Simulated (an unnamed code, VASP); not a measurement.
Br: VASP beside the unnamed code

Contents of INCAR:

```
PREC = Accurate
ENCUT = 500
EDIFF = 1E-6
ISMEAR = 0
SIGMA = 0.025
LREAL = F
LASPH = T
NELM = 200
ALGO = Normal
ISIF = 2
LWAVE = F
LCHARG = T
LNONCOLLINEAR = T
MAGMOM = 0 0 0.5
LORBIT = 11
GGA = LIBXC
LIBXC1 = GGA_X_PBE_R
LIBXC2 = LDA_C_PW
LVHAR = T
NBANDS = 18
GGA_COMPAT = F
```

KPOINTS

```
regular mesh
0
Gamma
  10 10 10
```

The input POSCAR:

```
Br
1.0
   -1.4329190771      1.4329190771      3.6012102285
    1.4329190771     -1.4329190771      3.6012102285
    1.4329190771      1.4329190771     -3.6012102285
Br
1
Direct
    0.0000000000      0.0000000000      0.0000000000
```

Contents of input.yaml:

```yaml
crystal:
  lattice:
    - [-1.4329190771, 1.4329190771, 3.6012102285]
    - [1.4329190771, -1.4329190771, 3.6012102285]
    - [1.4329190771, 1.4329190771, -3.6012102285]
  atoms:
    - { symbol: Br, position: [0.0, 0.0, 0.0], spin: 0.5, spin_axis: [0.0, 0.0, 1.0] }
kpoints:
  mp_grid: { grid: [10, 10, 10] }
scf:
  occupations: { method: gaussian, width: 0.025 }
hamiltonian:
  xc: { exchange: revpbe, correlation: lda }
  pseudopotentials:
    kind: all_electron
    lapw: { basis_error: 0.002 }
    nuclear_model: point
magnetization:
  noncollinear: true
output:
  forces: true
  stress: true
  eigenvalues: true
```

Change from the starting cell: volume scaled by 1.02.

Alike in both runs: task single point; functional revpbe exchange, lda correlation; k mesh 10 × 10 × 10; occupations gaussian, width 0.025 eV; non-collinear spin.

|  | VASP | unnamed code |
| --- | --- | --- |
| version | VASP 6.6.1 | unnamed code |
| potentials or method | VASP PAW PBE potentials, release 64 (Br), cutoff 500 eV | all-electron LAPW, point nuclei |

```csv
,VASP,unnamed code,unnamed code less VASP
gap on the k mesh at the Fermi level (eV),none,none,-
pressure (GPa),6.6,6.6,+0.06
"traceless stress, the component that is largest in VASP (GPa)",-1.76,-1.78,-0.018
net moment per atom (μB),0.00,0.00,0.000
```

VASP's potentials were made for PBE, not for revpbe exchange, lda correlation. A gap of «none» marks a metal or a gap that the smearing closes. The unnamed code ran all-electron here, and VASP with PAW potentials.

Noted on the unnamed code's run: the k mesh is thin for a metal, which can move the energy by tens of meV per atom.

How long it took:

- unnamed code: 51 s of wall time on 1 thread of an Arm Neoverse V2, started by `dft run input.yaml --threads 1 --pin off --max-ram 2560MiB --backend cpu --events-out ev --progress --plain --runs-dir out`.

Each run was timed once on a shared host, so it is rough. A run may also have computed things that aren't shown. The unnamed code was a development build.
